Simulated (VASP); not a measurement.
## Zr3MoS2 (an interface model): single point with PBEsol+D4

System: Zr3MoS2 (an interface model).

```xyz
6
Lattice="3.1252 0.0000 0.0000 -1.5626 2.7065 0.0000 0.0000 0.0000 25.1113" Properties=species:S:1:pos:R:3 pbc="T T T"
Zr    0.0000    1.8043    7.0000
Zr    1.5626    0.9022    9.4638
Zr    0.0000    1.8043   12.0629
S     0.0000    1.8043   14.6796
S     0.0000    1.8043   17.8360
Mo    1.5626    0.9022   16.2779
```

```json
{
  "Program": "VASP 6.6.1",
  "Task": "single point",
  "Functional": "PBEsol",
  "Dispersion": "D4",
  "Potentials or basis": "VASP PAW PBE potentials, release 64 (Zr_sv, S, Mo_sv)",
  "Cutoff": "400 eV",
  "k mesh": "8 × 8 × 1",
  "Occupations": "methfessel-paxton, width 0.1 eV",
  "Spin": "no spin polarisation"
}
```

```yaml
Largest_force: 0.017 eV/Å
Band_gap_on_the_k_mesh: zero (bands 31 and 32 overlap by 1.18 eV)
Dispersion_energy_per_atom: -0.160 eV
```

Forces in eV/Å, atoms in the order of the input:
```
Zr   0.000  0.000 -0.001
Zr   0.000  0.000  0.001
Zr   0.000  0.000 -0.017
S    0.000  0.000 -0.003
S    0.000  0.000  0.015
Mo   0.000  0.000  0.005
```

Levels at points of the mesh, in eV from the Fermi level:
| k point | band 28 | band 29 | band 30 | band 31 | band 32 | band 33 | band 34 | band 35 |
| --- | --- | --- | --- | --- | --- | --- | --- | --- |
| (0.00, 0.00, 0.00) | -1.61 | -0.05 | 0.65 | 1.02 | 1.02 | 1.09 | 1.14 | 1.14 |
| (0.50, 0.00, 0.00) | -2.06 | -1.56 | -1.01 | -0.01 | 1.16 | 1.19 | 1.37 | 1.51 |

Run time: 2.8 min on 1 thread of Intel Xeon 8481C, with other jobs on the host, peak memory 0.27 GiB.

Caveat: the PAW data sets were made with another functional, which shifts forces and pressure a little.
